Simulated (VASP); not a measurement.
Al4FeCo3: single point with PBE

Crystal: Al4FeCo3.

```xyz
8
Lattice="3.9955 0.0000 0.0000 0.0000 3.9955 0.0000 0.0000 0.0000 5.6532" Properties=species:S:1:pos:R:3 pbc="T T T"
Al    0.0000    1.9978    4.2247
Al    0.0000    1.9978    1.4285
Al    1.9978    0.0000    4.2247
Al    1.9978    0.0000    1.4285
Fe    0.0000    0.0000    2.8266
Co    0.0000    0.0000    0.0000
Co    1.9978    1.9978    0.0000
Co    1.9978    1.9978    2.8266
```

```json
{
 "Program": "VASP 6.6.1",
 "Task": "single point",
 "Functional": "PBE",
 "Potentials or basis": "VASP PAW PBE potentials, release 64 (Al, Fe, Co)",
 "Cutoff": "520 eV",
 "k mesh": "10 × 10 × 8",
 "Occupations": "gaussian, width 0.1 eV",
 "Spin": "no spin polarisation"
}
```

The pressure is 5.8 GPa, the largest force is 0.012 eV/Å and the band gap on the k mesh is zero (an odd number of electrons rules out a gap without spin polarisation).

Forces in eV/Å, atoms in the order of the input:
```
Al   0.000  0.000  0.012
Al   0.000  0.000 -0.012
Al   0.000  0.000  0.012
Al   0.000  0.000 -0.012
Fe   0.000  0.000  0.000
Co   0.000  0.000  0.000
Co   0.000  0.000  0.000
Co   0.000  0.000  0.000
```

Levels at points of the mesh, in eV from the Fermi level:
| k point | band 22 | band 23 | band 24 | band 25 | band 26 | band 27 |
| --- | --- | --- | --- | --- | --- | --- |
| (0.00, 0.00, 0.00) | 0.04 | 0.21 | 0.58 | 0.81 | 2.81 | 2.81 |
| (0.50, 0.00, 0.00) | -0.55 | -0.31 | 0.00 | 0.57 | 1.01 | 2.12 |
| (0.50, 0.50, 0.00) | -0.74 | -0.20 | -0.20 | 0.09 | 0.27 | 0.78 |
| (0.00, 0.00, 0.50) | 0.55 | 0.55 | 0.57 | 0.73 | 0.73 | 1.94 |
| (0.50, 0.00, 0.50) | -1.02 | -1.01 | -0.77 | 3.36 | 3.40 | 3.42 |
| (0.50, 0.50, 0.50) | -0.76 | -0.48 | -0.48 | 0.40 | 0.42 | 0.82 |

Wall time 4.3 min on 1 thread of AMD EPYC 9R45 96-Core Processor (Zen 5), on a shared host, peak memory 0.38 GiB.

Caveat: the cell stands under pressure; the run has no spin polarisation. Spin polarisation is off, so any magnetic state and its effect on volume and gap are missing.
